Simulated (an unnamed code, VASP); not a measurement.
**Two plane-wave programs on MgS**

```
Mg S
1.0
     3.25027    0.00000    0.00000
    -1.62513    2.81481    0.00000
     0.00000    0.00000    5.01489
Mg S
1 1
Direct
  0.00000 0.00000 0.99076
  0.00000 0.00000 0.59548
```

Alike in both runs: task relaxation of cell and atoms; functional PBE; k mesh 6 × 6 × 4; occupations gaussian, width 0.1 eV; no spin polarisation.

|  | VASP | unnamed code |
| --- | --- | --- |
| version | VASP 6.6.1 | unnamed code |
| potentials or method | VASP PAW PBE potentials, release 64 (Mg_sv, S), cutoff 840 eV | scalar-relativistic, plane waves, PAW |
| valence electrons in the cell | 16 | 16 |

VASP gave:

```
gap on the k mesh at the Fermi level, each at its own relaxed structure (eV)  : 0.60
relaxed volume (Å³/atom)                                                      : 36.70
relaxed length of the cell vector where the two differ most in proportion (Å) : 4.374
```

**Question.** Estimate the unnamed code's values.

**Answer.** gap on the k mesh at the Fermi level, each at its own relaxed structure (eV): 1.69; relaxed volume (Å³/atom): 50.67; relaxed length of the cell vector where the two differ most in proportion (Å): 5.132.

One of these differences is far larger than is usual between the two programs; its cause wasn't traced.

Noted on VASP's run: the volume moved by over 15 %.

Cost of the runs:

- unnamed code: 14 s of wall time on 1 thread of an Intel Xeon 6975P-C (Granite Rapids), started by `dft run input.yaml --threads 1 --pin off --max-ram 2560MiB --backend cpu --events-out ev --progress --plain --runs-dir out`.

Each run was timed once on a host shared with other jobs, which can slow it. The unnamed code's time covers its whole relaxation, of 16 steps. The unnamed code was a development build. These times show the scale of the cost.
